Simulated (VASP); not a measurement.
Wanted: the native input for a VASP 6.6.1 run.

```yaml
Task: single point
Functional: PBE
Potentials_or_basis: VASP PAW PBE potentials, release 64 (B, P)
Cutoff: 420 eV
k_mesh: 6 × 6 × 1
Occupations: methfessel-paxton, width 0.001 eV
Spin: no spin polarisation
Dipole_correction: yes
Further_INCAR_settings: ALGO = Normal; EDIFF = 1e-06; NBANDS = 11; NELMDL = -8
```

The structure of BP lies in POSCAR:

```
BP
1.0
    3.2037568272      0.0000000000      0.0000000000
   -1.6018784136      2.7745347999      0.0000000000
    0.0000000000      0.0000000000     24.6000000000
B P
1 1
Direct
    0.3333333333      0.6666666667      0.3333333333
    0.6666666667      0.3333333333      0.3333333333
```

One way to write it, as run:

INCAR

```
PREC = Accurate
ENCUT = 420
EDIFF = 1E-6
ISMEAR = 1
SIGMA = 0.001
LREAL = F
LASPH = T
NELM = 120
ALGO = Normal
ISIF = 2
LWAVE = F
LCHARG = F
LDIPOL = T
IDIPOL = 3
DIPOL = 0.5 0.5 0.333
GGA = PE
NBANDS = 11
GGA_COMPAT = F
NELMDL = -8
```

KPOINTS

```
regular mesh
0
Gamma
  6 6 1
```

Potentials or basis: VASP PAW PBE potentials, release 64 (B, P).

The run is started by

```sh
$ cat potpaw_PBE.64/B/POTCAR potpaw_PBE.64/P/POTCAR > POTCAR
$ mpirun -np 1 vasp_std > vasp.out
```

Results of the run:

```yaml
Band_gap_on_the_k_mesh: 0.88 eV
```

Run time: 30 s on 1 thread of Intel Xeon 8481C, on a shared host, peak memory 0.28 GiB.
